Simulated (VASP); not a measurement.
# WSe2 in VASP: single point with PBEsol

Aim: the single point of WSe2 with PBEsol.

All numbers are computed with VASP 6.6.1; they aren't measurements. Logs are shortened: lines on timing, memory, paths and dates and some standing lists are left out, and cuts for length are marked.

## Step 1: The cell of the first run

The cell holds a slab with vacuum, 3 atoms: a = 3.318 Å, b = 3.318 Å, c = 16.658 Å, α = 90.00°, β = 90.00°, γ = 120.00°.

## Step 2: Single point, PBEsol

The input, INCAR:

```
SYSTEM = WSe2
ALGO     = Normal         ! electronic algorithm
EDIFF    = 1E-6           ! SCF threshold, eV
ENCUT    = 500            ! plane-wave cutoff, eV
GGA      = PS             ! functional
GGA_COMPAT= .FALSE.      
ISIF     = 2              ! what is computed and relaxed
ISMEAR   = 0              ! smearing method
LASPH    = .TRUE.         ! aspherical terms in the spheres
LCHARG   = .FALSE.        ! write CHGCAR
LREAL    = .FALSE.        ! projectors in reciprocal space
LWAVE    = .FALSE.        ! write WAVECAR
NBANDS   = 20             ! bands
NELM     = 120            ! most SCF steps
PREC     = Accurate       ! precision mode
SIGMA    = 0.1            ! smearing width, eV
```

The input, KPOINTS:

```
k-points
0
G
  6 6 1
  0 0 0
```

The input, POSCAR:

```
WSe2
1.0
    3.3179375931      0.0000000000      0.0000000000
   -1.6589687966      2.8734182438      0.0000000000
    0.0000000000      0.0000000000     16.6581424200
W Se
1 2
Direct
    0.0000000000      0.0000000000      0.0000000000
    0.3333333300      0.6666666700      0.0997865200
    0.3333333300      0.6666666700      0.9002134800
```

Potentials or basis: VASP PAW PBE potentials, release 64 (W_sv, Se).

Launch:

```bash
> cat potpaw_PBE.64/W_sv/POTCAR potpaw_PBE.64/Se/POTCAR > POTCAR
> mpirun -np 1 vasp_std > vasp.out
```

OUTCAR:

```text
SYSTEM = WSe2
   EDIFF = 1E-6
   ENCUT = 500
   GGA = PS
   ISIF = 2
   ISMEAR = 0
   LASPH = .TRUE.
   LREAL = .FALSE.
   NELM = 120
   PREC = Accurate

 ion  position               nearest neighbor table
   1  0.000  0.000  0.000-   2 2.54   3 2.54   2 2.54   3 2.54   2 2.54   3 2.54
   2  0.333  0.667  0.100-   1 2.54   1 2.54   1 2.54
   3  0.333  0.667  0.900-   1 2.54   1 2.54   1 2.54

  LATTYP: Found a hexagonal cell.
 ALAT       =     3.3179375931
 C/A-ratio  =     5.0206316281

  Lattice vectors:

 A1 = (   3.3179375931,   0.0000000000,   0.0000000000)
 A2 = (  -1.6589687966,   2.8734182438,   0.0000000000)
 A3 = (   0.0000000000,   0.0000000000,  16.6581424200)

Analysis of symmetry for initial positions (statically):
=====================================================================
 Subroutine PRICEL returns:
 Original cell was already a primitive cell.

 Routine SETGRP: Setting up the symmetry group for a
 hexagonal supercell.

 Subroutine GETGRP returns: Found 12 space group operations
 (whereof 12 operations were pure point group operations)
 out of a pool of 24 trial point group operations.

The static configuration has the point symmetry D_3h.

Analysis of symmetry for dynamics (positions and initial velocities):
=====================================================================
 Subroutine PRICEL returns:
 Original cell was already a primitive cell.

 Routine SETGRP: Setting up the symmetry group for a
 hexagonal supercell.

 Subroutine GETGRP returns: Found 12 space group operations
 (whereof 12 operations were pure point group operations)
 out of a pool of 24 trial point group operations.

The dynamic configuration has the point symmetry D_3h.

 Subroutine INISYM returns: Found 12 space group operations
 (whereof 12 operations are pure point group operations),
 and found     1 'primitive' translations

----------------------------------------------------------------------------------------

                                     Primitive cell

  volume of cell :     158.8158

  direct lattice vectors                    reciprocal lattice vectors
     3.317937593  0.000000000  0.000000000     0.301392046  0.174008779  0.000000000
    -1.658968797  2.873418244  0.000000000     0.000000000  0.348017558  0.000000000
     0.000000000  0.000000000 16.658142420     0.000000000  0.000000000  0.060030703

  length of vectors
     3.317937593  3.317937593 16.658142420     0.348017558  0.348017558  0.060030703

  position of ions in fractional coordinates (direct lattice)
     0.000000000  0.000000000  0.000000000
     0.333333330  0.666666670  0.099786520
     0.333333330  0.666666670  0.900213480

  ion indices of the primitive-cell ions
   primitive index   ion index
                 1           1
                 2           2
                 3           3

----------------------------------------------------------------------------------------

 KPOINTS: k-points

Automatic generation of k-mesh.
 Grid dimensions read from file:
 generate k-points for:    6    6    1

 Generating k-lattice:

  Cartesian coordinates                     Fractional coordinates (reciprocal lattice)
     0.050232008  0.029001463  0.000000000     0.166666667  0.000000000  0.000000000
     0.000000000  0.058002926  0.000000000     0.000000000  0.166666667  0.000000000
     0.000000000  0.000000000  0.060030703     0.000000000  0.000000000  1.000000000

  Length of vectors
     0.058002926  0.058002926  0.060030703

  Shift w.r.t. Gamma in fractional coordinates (k-lattice)
     0.000000000  0.000000000  0.000000000

 Subroutine IBZKPT returns following result:
 ===========================================

 Found      7 irreducible k-points:

 Following reciprocal coordinates:
            Coordinates               Weight
  0.000000  0.000000  0.000000      1.000000
  0.166667  0.000000  0.000000      6.000000
  0.333333  0.000000  0.000000      6.000000
  0.500000  0.000000  0.000000      3.000000
  0.166667  0.166667  0.000000      6.000000
  0.333333  0.166667  0.000000     12.000000
  0.333333  0.333333  0.000000      2.000000
   k-points           NKPTS =      7   k-points in BZ     NKDIM =      7   number of bands    NBANDS=     20
   number of dos      NEDOS =    301   number of ions     NIONS =      3
   total plane-waves  NPLWV =  72576
   dimension x,y,z NGX =    24 NGY =   24 NGZ =  126
   dimension x,y,z NGXF=    48 NGYF=   48 NGZF=  252
   ions per type =               1   2
   NGX,Y,Z   is equivalent  to a cutoff of  12.03, 12.03, 12.57 a.u.
   NGXF,Y,Z  is equivalent  to a cutoff of  24.05, 24.05, 25.15 a.u.
 SYSTEM =  WSe2
   PREC   = accura    normal or accurate (medium, high low for compatibility)
   ISTART =      0    job   : 0-new  1-cont  2-samecut
   ICHARG =      2    charge: 1-file 2-atom 10-const
   ISPIN  =      1    spin polarized calculation?
   LNONCOLLINEAR =      F non collinear calculations
   LSORBIT =      F    spin-orbit coupling
   LASPH  =      T    aspherical Exc in radial PAW
   ENCUT  =  500.0 eV  36.75 Ry    6.06 a.u.   6.05  6.05 30.37*2*pi/ulx,y,z
   NELM   =    120;   NELMIN=  2; NELMDL= -5     # of ELM steps
   EDIFF  = 0.1E-05   stopping-criterion for ELM
   LREAL  =      F    real-space projection
   EDIFFG = 0.1E-04   stopping-criterion for IOM
   NSW    =      0    number of steps for IOM
   IBRION =     -1    ionic relax: 0-MD 1-quasi-New 2-CG
   NFREE  =      0    steps in history (QN), initial steepest desc. (CG)
   ISIF   =      2    stress and relaxation
   ISYM   =      2    0-nonsym 1-usesym 2-fastsym
   POTIM  = 0.5000    time-step for ionic-motion
   TEBEG  =    0.0;   TEEND  =   0.0 temperature during run
   PSTRESS=    0.0 pullay stress
   NELECT =      26.0000    total number of electrons
   NUPDOWN=      -1.0000    fix difference up-down
   EMIN   =  10.00;   EMAX   =-10.00  energy-range for DOS
   EFERMI =   0.00;   METHOD = LEGACY
   ISMEAR =     0;   SIGMA  =   0.10  broadening in eV -4-tet -1-fermi 0-gaus
   EFERMI_NEDOS =   21; number of points for ismear=-14 and -15
   IALGO  =     38    algorithm
   IMIX   =      4    mixing-type and parameters
     AMIX     =   0.40;   BMIX     =  1.00
     AMIX_MAG =   1.60;   BMIX_MAG =  1.00
  volume/ion in A,a.u.               =      52.94       357.25
  Fermi-wavevector in a.u.,A,eV,Ry     =   0.895574  1.692389 10.912587  0.802053
  Thomas-Fermi vector in A             =   2.017923
   LORBIT       =      0    0 simple, 1 ext, 2 COOP (PROOUT), +10 PAW based schemes
   GGA     = PS    functional components
   LHFCALC =     F    Hartree Fock is set to
   AEXX    =    0.0000 exact exchange contribution
   IVDW    =     0    specifies the selected vdW correction
   LEPSILON=     F    determine dielectric tensor
   LRPA    =     F    only Hartree local field effects (RPA)
 non-spin polarized calculation
 Gauss-broadening in eV      SIGMA  =   0.10
  energy-cutoff  :      500.00
  volume of cell :      158.82
 maximum number of plane-waves:      4086
   NGX = 13   NGY = 13   NGZ = 61

 number of electron      25.9999992 magnetization

 Free energy of the ion-electron system (eV)
  ---------------------------------------------------
  ext. energy  EPLUGINS =         0.00000000
  ---------------------------------------------------
  free energy    TOTEN  =       -23.21592954 eV

  energy without entropy =      -23.21592954  energy(sigma->0) =      -23.21592954

 E-fermi :  -0.5324     XC(G=0):  -4.7833

 val. band max:       -0.9706255048   @ k =   0.3333   0.3333   0.0000
 cond. band min:       0.5436148227   @ k =   0.3333   0.3333   0.0000
 fundamental gap:      1.5142403275
 Fermi energy:        -0.5323650209

 k-point     1 :       0.0000    0.0000    0.0000
  band No.  band energies     occupation
      1     -74.9703      2.00000
      2     -39.2024      2.00000
      3     -39.0929      2.00000
      4     -39.0929      2.00000
      5     -15.7114      2.00000
      6     -14.4148      2.00000
[... 12 lines left out ...]
     19       4.1041      0.00000
     20       4.2194      0.00000

 k-point     2 :       0.1667    0.0000    0.0000
  band No.  band energies     occupation
      1     -74.9680      2.00000
      2     -39.1921      2.00000
      3     -39.1470      2.00000
      4     -39.1056      2.00000
      5     -15.3171      2.00000
      6     -14.2228      2.00000
[... 12 lines left out ...]
     19       4.6229      0.00000
     20       5.2716      0.00000

 k-point     3 :       0.3333    0.0000    0.0000
  band No.  band energies     occupation
      1     -74.9634      2.00000
      2     -39.2536      2.00000
      3     -39.1714      2.00000
      4     -39.1310      2.00000
      5     -14.3760      2.00000
      6     -13.7762      2.00000
[... 12 lines left out ...]
     19       5.5897      0.00000
     20       5.8136      0.00000

 k-point     4 :       0.5000    0.0000    0.0000
  band No.  band energies     occupation
      1     -74.9611      2.00000
      2     -39.3061      2.00000
      3     -39.1610      2.00000
      4     -39.1436      2.00000
      5     -13.7728      2.00000
      6     -13.5084      2.00000
[... 12 lines left out ...]
     19       6.1004      0.00000
     20       6.1625      0.00000

 k-point     5 :       0.1667    0.1667    0.0000
  band No.  band energies     occupation
      1     -74.9646      2.00000
      2     -39.2172      2.00000
      3     -39.1766      2.00000
      4     -39.1348      2.00000
      5     -14.6405      2.00000
      6     -13.8964      2.00000
[... 12 lines left out ...]
     19       5.5553      0.00000
     20       6.2978      0.00000

 k-point     6 :       0.3333    0.1667    0.0000
  band No.  band energies     occupation
      1     -74.9612      2.00000
      2     -39.2795      2.00000
      3     -39.1709      2.00000
      4     -39.1610      2.00000
      5     -13.8003      2.00000
      6     -13.5028      2.00000
[... 12 lines left out ...]
     19       6.5784      0.00000
     20       6.8965      0.00000

 k-point     7 :       0.3333    0.3333    0.0000
  band No.  band energies     occupation
      1     -74.9600      2.00000
      2     -39.2533      2.00000
      3     -39.2302      2.00000
      4     -39.1558      2.00000
      5     -13.4888      2.00000
      6     -13.3443      2.00000
[... 12 lines left out ...]
     19       5.4200      0.00000
     20       7.7270      0.00000

------------------------ aborting loop because EDIFF is reached ----------------------------------------

  FORCE on cell =-STRESS in cart. coord.  units (eV):
  Direction    XX          YY          ZZ          XY          YZ          ZX
  --------------------------------------------------------------------------------------
  -------------------------------------------------------------------------------------
  Total       -1.2731755     -1.2731755     -0.2428466      0.0000000      0.0000000      0.0000000
  in kB      -12.8441462    -12.8441462     -2.4499037      0.0000000      0.0000000      0.0000000
  external PRESSURE =      -9.3793987 kB  Pullay stress =       0.0000000 kB

 VOLUME and BASIS-vectors are now :
 -----------------------------------------------------------------------------
  energy-cutoff  :      500.00
  volume of cell :      158.82
      direct lattice vectors                 reciprocal lattice vectors
     3.317937593  0.000000000  0.000000000     0.301392046  0.174008779  0.000000000
    -1.658968797  2.873418244  0.000000000     0.000000000  0.348017558  0.000000000
     0.000000000  0.000000000 16.658142420     0.000000000  0.000000000  0.060030703

 POSITION                                       TOTAL-FORCE (eV/Angst)
 -----------------------------------------------------------------------------------
      0.00000      0.00000      0.00000         0.000000      0.000000      0.000000
     -0.00000      1.91561      1.66226         0.000000      0.000000     -0.068723
     -0.00000      1.91561     14.99588        -0.000000      0.000000      0.068723
 -----------------------------------------------------------------------------------
    total drift:                                0.000011     -0.000006     -0.000000

  FREE ENERGIE OF THE ION-ELECTRON SYSTEM (eV)
  ---------------------------------------------------
  free  energy   TOTEN  =       -23.2159295429 eV

  energy  without entropy=      -23.2159295428  energy(sigma->0) =      -23.21592954
```

It took 20 s on 1 thread of Intel Xeon 8481C, shared host; peak memory 0.25 GiB.

Results:

```yaml
Free_energy: -23.2159 eV
Largest_force: 0.069 eV/Å
Band_gap_on_the_k_mesh: 1.51 eV
```

Forces in eV/Å, atoms in the order of the input:
```
W    0.000  0.000  0.000
Se   0.000  0.000 -0.069
Se   0.000  0.000  0.069
```

Caveat: there is no dipole correction, which matters where the two faces differ; the PAW data sets were made with another functional, which shifts forces and pressure a little; spin-orbit coupling is left out, which moves the levels of the heavy elements.
